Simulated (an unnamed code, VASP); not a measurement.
# One calculation of Cs, two programs

```
Cs
1.0
     0.00000    5.30271    5.30271
     5.30271    0.00000    5.30271
     5.30271    5.30271    0.00000
Cs
2
Cartesian
  1.3257 1.3257 1.3257
  9.2797 9.2797 9.2797
```

Alike in both runs: task relaxation of cell and atoms; functional BLYP; k mesh 5 × 5 × 5; occupations fermi-dirac, width 0.1 eV; no spin polarisation.

|  | VASP | unnamed code |
| --- | --- | --- |
| version | VASP 6.6.1 | unnamed code |
| potentials or method | VASP PAW PBE potentials, release 64 (Cs_sv), cutoff 600 eV | plane waves (420 eV) with PAW, scalar-relativistic |
| valence electrons in the cell | 18 | 18 |

|  | VASP | unnamed code | unnamed code less VASP |
| --- | --- | --- | --- |
| relaxed volume (Å³/atom) | 226.80 | 219.99 | -6.809 |
| relaxed cell length with the largest relative difference (Å) | 8.624 | 8.537 | -0.0872 |

VASP's potentials were made for PBE, not for BLYP.

Neither program's run includes spin-orbit coupling. Noted on VASP's run: the volume moved by over 15 %.
